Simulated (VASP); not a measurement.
# Al3Co4H in VASP: relaxation of the atoms with PBEsol

Aim: the relaxation of the atoms of Al3Co4H with PBEsol.

All numbers are computed with VASP 6.6.1; they aren't measurements. Logs are shortened: lines on timing, memory, paths and dates and some standing lists are left out, and cuts for length are marked.

## Step 1: The cell of the first run

The cell holds a slab with vacuum, 8 atoms: a = 2.823 Å, b = 2.823 Å, c = 27.468 Å, α = 90.00°, β = 90.00°, γ = 90.00°.

## Step 2: Relaxation of the atoms, PBEsol

File INCAR:

```
SYSTEM = Al3Co4H
PREC = Accurate
ENCUT = 520
EDIFF = 1E-6
ISMEAR = 0
SIGMA = 0.1
LREAL = .False.
LASPH = .True.
NELM = 60
ALGO = Fast
ISIF = 2
LWAVE = .False.
LCHARG = .False.
LDIPOL = .True.
IDIPOL = 3
DIPOL = 0.5 0.5 0.485
GGA = PS
IBRION = 2
NSW = 90
EDIFFG = -0.03
KPAR = 4
```

File KPOINTS:

```
regular mesh
0
Gamma
  10 10 1
  0 0 0
```

File POSCAR:

```
Al3Co4H
1.0
    2.8225855360      0.0000000000      0.0000000000
    0.0000000000      2.8225855360      0.0000000000
    0.0000000000      0.0000000000     27.4677566081
Co Al H
4 3 1
Selective dynamics
Direct
    0.5000000000      0.5000000000      0.3094537396  F F F
    0.5000000000      0.5000000000      0.4122136983  F F F
    0.5000000000      0.5000000000      0.5138768468  T T T
    0.5000000000      0.5000000000      0.6131193385  T T T
    0.0000000000      0.0000000000      0.3608337189  F F F
    0.0000000000      0.0000000000      0.4634654976  T T T
    0.0000000000      0.0000000000      0.5671757012  T T T
    0.0000000000      0.5000000000      0.6386037641  T T T
```

Potentials or basis: VASP PAW PBE potentials, release 64 (Co, Al, H).

Run with:

```sh
> cat potpaw_PBE.64/Co/POTCAR potpaw_PBE.64/Al/POTCAR potpaw_PBE.64/H/POTCAR > POTCAR
> mpirun -np 4 vasp_std > vasp.out
```

OUTCAR:

```text
SYSTEM = Al3Co4H
   PREC = Accurate
   ENCUT = 520
   EDIFF = 1E-6
   ISMEAR = 0
   LREAL = .False.
   LASPH = .True.
   NELM = 60
   ISIF = 2
   GGA = PS
   IBRION = 2
   NSW = 90
   EDIFFG = -0.03

 ion  position               nearest neighbor table
   1  0.500  0.500  0.309-   5 2.44   5 2.44   5 2.44   5 2.44   2 2.82
   2  0.500  0.500  0.412-   6 2.44   6 2.44   6 2.44   6 2.44   5 2.44   5 2.44   5 2.44   5 2.44
                             3 2.79   1 2.82
   3  0.500  0.500  0.514-   6 2.43   6 2.43   6 2.43   6 2.43   7 2.48   7 2.48   7 2.48   7 2.48
                             4 2.73   2 2.79
   4  0.500  0.500  0.613-   8 1.58   8 1.58   7 2.36   7 2.36   7 2.36   7 2.36   3 2.73
   5  0.000  0.000  0.361-   1 2.44   1 2.44   1 2.44   1 2.44   2 2.44   2 2.44   2 2.44   2 2.44
                             6 2.82
   6  0.000  0.000  0.463-   3 2.43   3 2.43   3 2.43   3 2.43   2 2.44   2 2.44   2 2.44   2 2.44
                             5 2.82   7 2.85
   7  0.000  0.000  0.567-   4 2.36   4 2.36   4 2.36   4 2.36   3 2.48   3 2.48   3 2.48   3 2.48
                             6 2.85
   8  0.000  0.500  0.639-   4 1.58   4 1.58

  LATTYP: Found a simple tetragonal cell.
 ALAT       =     2.8225855360
 C/A-ratio  =     9.7314169076

  Lattice vectors:

 A1 = (   2.8225855360,   0.0000000000,   0.0000000000)
 A2 = (   0.0000000000,   2.8225855360,   0.0000000000)
 A3 = (   0.0000000000,   0.0000000000,  27.4677566081)

Analysis of symmetry for initial positions (statically):
=====================================================================
 Subroutine PRICEL returns:
 Original cell was already a primitive cell.

 Routine SETGRP: Setting up the symmetry group for a
 simple tetragonal supercell.

 Subroutine GETGRP returns: Found  4 space group operations
 (whereof  4 operations were pure point group operations)
 out of a pool of 16 trial point group operations.

The static configuration has the point symmetry C_2v.

Analysis of symmetry for dynamics (positions and initial velocities):
=====================================================================
 Subroutine PRICEL returns:
 Original cell was already a primitive cell.

 Routine SETGRP: Setting up the symmetry group for a
 simple tetragonal supercell.

 Subroutine GETGRP returns: Found  4 space group operations
 (whereof  4 operations were pure point group operations)
 out of a pool of 16 trial point group operations.

The dynamic configuration has the point symmetry C_2v.

Analysis of constrained symmetry for selective dynamics:
=====================================================================
 Subroutine PRICEL returns:
 Original cell was already a primitive cell.

 Routine SETGRP: Setting up the symmetry group for a
 simple tetragonal supercell.

 Subroutine GETGRP returns: Found  4 space group operations
 (whereof  4 operations were pure point group operations)
 out of a pool of 16 trial point group operations.

The constrained configuration has the point symmetry C_2v.

 Subroutine INISYM returns: Found  4 space group operations
 (whereof  4 operations are pure point group operations),
 and found     1 'primitive' translations

----------------------------------------------------------------------------------------

                                     Primitive cell

  volume of cell :     218.8353

  direct lattice vectors                    reciprocal lattice vectors
     2.822585536  0.000000000  0.000000000     0.354285100  0.000000000  0.000000000
     0.000000000  2.822585536  0.000000000     0.000000000  0.354285100  0.000000000
     0.000000000  0.000000000 27.467756608     0.000000000  0.000000000  0.036406322

  length of vectors
     2.822585536  2.822585536 27.467756608     0.354285100  0.354285100  0.036406322

  position of ions in fractional coordinates (direct lattice)
     0.500000000  0.500000000  0.309453740
     0.500000000  0.500000000  0.412213698
     0.500000000  0.500000000  0.513876847
     0.500000000  0.500000000  0.613119338
     0.000000000  0.000000000  0.360833719
     0.000000000  0.000000000  0.463465498
[... 74 lines left out ...]
   NGXF,Y,Z  is equivalent  to a cutoff of  28.27, 28.27, 25.42 a.u.
 SYSTEM =  Al3Co4H
   PREC   = accura    normal or accurate (medium, high low for compatibility)
   ISTART =      0    job   : 0-new  1-cont  2-samecut
   ICHARG =      2    charge: 1-file 2-atom 10-const
   ISPIN  =      1    spin polarized calculation?
   LNONCOLLINEAR =      F non collinear calculations
   LSORBIT =      F    spin-orbit coupling
   LASPH  =      T    aspherical Exc in radial PAW
   ENCUT  =  520.0 eV  38.22 Ry    6.18 a.u.   5.25  5.25 51.07*2*pi/ulx,y,z
   NELM   =     60;   NELMIN=  2; NELMDL= -5     # of ELM steps
   EDIFF  = 0.1E-05   stopping-criterion for ELM
   LREAL  =      F    real-space projection
   EDIFFG = -.3E-01   stopping-criterion for IOM
   NSW    =     90    number of steps for IOM
   IBRION =      2    ionic relax: 0-MD 1-quasi-New 2-CG
   NFREE  =      1    steps in history (QN), initial steepest desc. (CG)
   ISIF   =      2    stress and relaxation
   ISYM   =      2    0-nonsym 1-usesym 2-fastsym
   POTIM  = 0.5000    time-step for ionic-motion
   TEBEG  =    0.0;   TEEND  =   0.0 temperature during run
   PSTRESS=    0.0 pullay stress
   NELECT =      46.0000    total number of electrons
   NUPDOWN=      -1.0000    fix difference up-down
   EMIN   =  10.00;   EMAX   =-10.00  energy-range for DOS
   EFERMI =   0.00;   METHOD = LEGACY
   ISMEAR =     0;   SIGMA  =   0.10  broadening in eV -4-tet -1-fermi 0-gaus
   EFERMI_NEDOS =   21; number of points for ismear=-14 and -15
   IALGO  =     68    algorithm
   IMIX   =      4    mixing-type and parameters
     AMIX     =   0.40;   BMIX     =  1.00
     AMIX_MAG =   1.60;   BMIX_MAG =  1.00
  volume/ion in A,a.u.               =      27.35       184.60
  Fermi-wavevector in a.u.,A,eV,Ry     =   0.973393  1.839446 12.891443  0.947494
  Thomas-Fermi vector in A             =   2.103769
   LORBIT       =      0    0 simple, 1 ext, 2 COOP (PROOUT), +10 PAW based schemes
   GGA     = PS    functional components
   LHFCALC =     F    Hartree Fock is set to
   AEXX    =    0.0000 exact exchange contribution
   IVDW    =     0    specifies the selected vdW correction
   LEPSILON=     F    determine dielectric tensor
   LRPA    =     F    only Hartree local field effects (RPA)
 conjugate gradient relaxation of ions
 non-spin polarized calculation
 RMM-DIIS sequential band-by-band and
 Gauss-broadening in eV      SIGMA  =   0.10
  energy-cutoff  :      520.00
  volume of cell :      218.84
 maximum number of plane-waves:      5967
 NGX is ok and might be reduce to    24

--------------------------------------- Ionic step        1  -------------------------------------------

 number of electron      45.9999984 magnetization

 Free energy of the ion-electron system (eV)
  ---------------------------------------------------
  ext. energy  EPLUGINS =         0.00000000
  ---------------------------------------------------
  free energy    TOTEN  =       -47.12543900 eV

  energy without entropy =      -47.08524320  energy(sigma->0) =      -47.10534110

------------------------ aborting loop EDIFF was not reached (unconverged)  ----------------------------

  FORCE on cell =-STRESS in cart. coord.  units (eV):
  Direction    XX          YY          ZZ          XY          YZ          ZX
  --------------------------------------------------------------------------------------
  -------------------------------------------------------------------------------------
  Total       -3.8146959     -2.2101737      0.4851152      0.0000000      0.0000000      0.0000000
  in kB      -27.9288525    -16.1815296      3.5517144      0.0000000      0.0000000      0.0000000
  external PRESSURE =     -13.5195559 kB  Pullay stress =       0.0000000 kB
[... 65 lines left out ...]
  FREE ENERGIE OF THE ION-ELECTRON SYSTEM (eV)
  ---------------------------------------------------
  free  energy   TOTEN  =       -47.1570277697 eV

  energy  without entropy=      -47.1167620921  energy(sigma->0) =      -47.13689493

 dipolmoment           0.000000      0.000000     -0.030967 electrons x Angstroem

--------------------------------------- Ionic step        3  -------------------------------------------

 number of electron      45.9999988 magnetization

------------------------ aborting loop because EDIFF is reached ----------------------------------------
[... 31 lines left out ...]
  FREE ENERGIE OF THE ION-ELECTRON SYSTEM (eV)
  ---------------------------------------------------
  free  energy   TOTEN  =       -47.1732805254 eV

  energy  without entropy=      -47.1329907375  energy(sigma->0) =      -47.15313563

[... ionic steps 4 to 10 ...]

--------------------------------------- Ionic step       11  -------------------------------------------

 number of electron      45.9999980 magnetization

------------------------ aborting loop because EDIFF is reached ----------------------------------------
[... 79 lines left out ...]
--------------------------------------- Ionic step       13  -------------------------------------------

 number of electron      45.9999979 magnetization

 dipolmoment           0.000000      0.000000      0.048414 electrons x Angstroem

 Free energy of the ion-electron system (eV)
  ---------------------------------------------------
  ext. energy  EPLUGINS =         0.00000000
  ---------------------------------------------------
  free energy    TOTEN  =       -47.19474052 eV

  energy without entropy =      -47.15365615  energy(sigma->0) =      -47.17419834

 E-fermi :   0.5756     XC(G=0):  -5.4283

 val. band max:        0.5734681529   @ k =   0.0000   0.1000   0.0000
 cond. band min:       0.5811981470   @ k =   0.2000   0.2000   0.0000
 fundamental gap:      0.0077299941
 Fermi energy:         0.5756430517

 k-point     1 :       0.0000    0.0000    0.0000
  band No.  band energies     occupation
      1     -10.1209      2.00000
      2      -9.0927      2.00000
      3      -7.6334      2.00000
      4      -5.8263      2.00000
      5      -4.0985      2.00000
      6      -2.7137      2.00000
[... 733 lines left out ...]
     27       1.8963      0.00000
     28       3.9190      0.00000

 [... further k-points ...]

------------------------ aborting loop because EDIFF is reached ----------------------------------------

 vacuum level on the upper side and lower side of the slab       (xc-potential included)         0.528        -0.547

  FORCE on cell =-STRESS in cart. coord.  units (eV):
  Direction    XX          YY          ZZ          XY          YZ          ZX
  --------------------------------------------------------------------------------------
  -------------------------------------------------------------------------------------
  Total       -5.1147807     -2.5342017     -0.7447835      0.0000000      0.0000000      0.0000000
  in kB      -37.4472720    -18.5538629     -5.4528456      0.0000000      0.0000000      0.0000000
  external PRESSURE =     -20.4846602 kB  Pullay stress =       0.0000000 kB
[... 23 lines left out ...]
  FREE ENERGIE OF THE ION-ELECTRON SYSTEM (eV)
  ---------------------------------------------------
  free  energy   TOTEN  =       -47.1947405236 eV

  energy  without entropy=      -47.1536561513  energy(sigma->0) =      -47.17419834

 reached required accuracy - stopping structural energy minimisation

 vacuum level on the upper side and lower side of the slab         6.169         5.109
```

It took 25 min on 4 MPI ranks of Oxide Virtual Turin-like, shared host; peak memory 0.48 GiB.

What came out:

| Quantity | Value |
| --- | --- |
| Free energy | -47.1947 eV |
| Energy gained by relaxing | 8.7 meV/atom |
| Ionic steps | 13 |
| Band gap on the k mesh | zero (bands 23 and 24 overlap by 0.82 eV) |

Step by step:
```tsv
step	energy change (eV)	largest force on free atoms (eV/Å)	pressure (GPa)
1	0.0000	0.5635	-1.35
2	-0.0316	0.4451	-1.13
3	-0.0478	0.2707	-1.30
4	-0.0481	0.3348	-1.32
5	-0.0580	0.1226	-1.40
6	-0.0586	0.1502	-1.44
7	-0.0603	0.0911	-1.50
8	-0.0622	0.1339	-1.63
9	-0.0636	0.1112	-1.68
10	-0.0666	0.0646	-1.78
11	-0.0690	0.0774	-2.06
12	-0.0692	0.0437	-2.10
13	-0.0693	0.0162	-2.05
```

Final structure:
```
CELL_PARAMETERS angstrom
2.82259 0.00000 0.00000
0.00000 2.82259 0.00000
0.00000 0.00000 27.46776
ATOMIC_POSITIONS crystal
Co 0.50000 0.50000 0.30945
Co 0.50000 0.50000 0.41221
Co 0.50000 0.50000 0.51429
Co 0.50000 0.50000 0.61633
Al 0.00000 0.00000 0.36083
Al 0.00000 0.00000 0.46367
Al 0.00000 0.00000 0.56782
H 0.00000 0.50000 0.64647
```

Caveat: the PAW data sets were made with another functional, which shifts forces and pressure a little; the run has no spin polarisation.
